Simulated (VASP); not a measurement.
Here is a VASP 6.6.1 calculation.

Contents of INCAR:

```
PREC = Accurate ; ENCUT = 520
EDIFF = 1E-7 ; ISMEAR = 1
SIGMA = 0.1 ; LREAL = False
LASPH = True ; NELM = 120
ALGO = Normal ; ISIF = 2
LWAVE = False ; LCHARG = False
LDIPOL = True ; IDIPOL = 3
DIPOL = 0.5 0.5 0.523 ; GGA = PE
IBRION = 2 ; NSW = 80
EDIFFG = -0.02 ; GGA_COMPAT = False
NELMIN = 4 ; NELMDL = -8
```

File KPOINTS:

```
regular mesh
0
Gamma
  12 12 1
```

POSCAR

```
Zr3SiC
1.0
    3.0965760842      0.0000000000      0.0000000000
   -1.5482880421      2.6817135537      0.0000000000
    0.0000000000      0.0000000000     22.3752336195
Zr Si C
3 1 1
Selective dynamics
Direct
    0.3333333333      0.6666666667      0.3128458956  F F F
    0.6666666667      0.3333333333      0.4268793071  T T T
    0.3333333333      0.6666666667      0.5542643703  T T T
    1.0000000000      0.0000000000      0.6569989449  T T T
    0.3333333333      0.6666666667      0.6634639937  T T T
```

Potentials or basis: VASP PAW PBE potentials, release 64 (Zr_sv, Si, C).

Run with:

```console
$ cat potpaw_PBE.64/Zr_sv/POTCAR potpaw_PBE.64/Si/POTCAR potpaw_PBE.64/C/POTCAR > POTCAR
$ mpirun -np 1 vasp_std > vasp.out
```

**Question.** Estimate the energy gained by relaxing.

**Answer.** 0.0 meV/atom.

**Question.** Predict the band gap on the k mesh.

**Answer.** Zero (bands 22 and 23 overlap by 1.05 eV).

Step by step:
| step | energy change (eV) | largest force on free atoms (eV/Å) | pressure (GPa) |
| --- | --- | --- | --- |
| 1 | 0.0000 | 0.0424 | 2.34 |
| 2 | -0.0001 | 0.0281 | 2.35 |
| 3 | -0.0002 | 0.0153 | 2.36 |

The PBE relaxation behind this (5 atoms in its input) needed 9.3 min on one MPI rank of Intel Xeon 8259CL. The host was shared with other jobs.
